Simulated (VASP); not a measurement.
Input of a VASP 6.6.1 run:

The input INCAR:

```
ALGO = Normal
EDIFF = 1E-6
ENCUT = 520
GGA = PE
ISIF = 2
ISMEAR = 0
LASPH = True
LCHARG = True
LELF = True
LREAL = False
LVHAR = True
LWAVE = False
NBANDS = 28
NELM = 100
PREC = Accurate
SIGMA = 0.02
```

KPOINTS

```
k-points
0
Gamma
  6 6 6
```

POSCAR

```
Li2O
1.0
    4.6752795265      2.6992738932      2.9314393678
   -4.6752795265      2.6992738932      2.9314393678
    0.0000000000     -5.3985477864      2.9314393678
Li O
6 3
Direct
    0.6344107009      0.0000000000      0.3655892991
    0.6588710394      0.5000000000      0.3411289606
    0.5000000000      0.3411289606      0.6588710394
    0.0000000000      0.3655892991      0.6344107009
    0.3655892991      0.6344107009      0.0000000000
    0.3411289606      0.6588710394      0.5000000000
    0.7127913746      0.2872086254      0.5000000000
    0.5000000000      0.7127913746      0.2872086254
    0.2872086254      0.5000000000      0.7127913746
```

Potentials or basis: VASP PAW PBE potentials, release 64 (Li_sv, O).

Run with:

```console
$ cat potpaw_PBE.64/Li_sv/POTCAR potpaw_PBE.64/O/POTCAR > POTCAR
$ mpirun -np 1 vasp_std > vasp.out
```

(1) Estimate the band gap on the k mesh.

(2) Predict the largest force.

Answers

(1) 2.56 eV, indirect (least direct gap 2.68 eV).

(2) 0.035 eV/Å.

Timing: the PBE single point behind this (9 atoms in its input) needed 5.2 min (wall time) on one MPI rank of AMD EPYC 7R43 (Zen 3). The host was shared, so the time is rough.
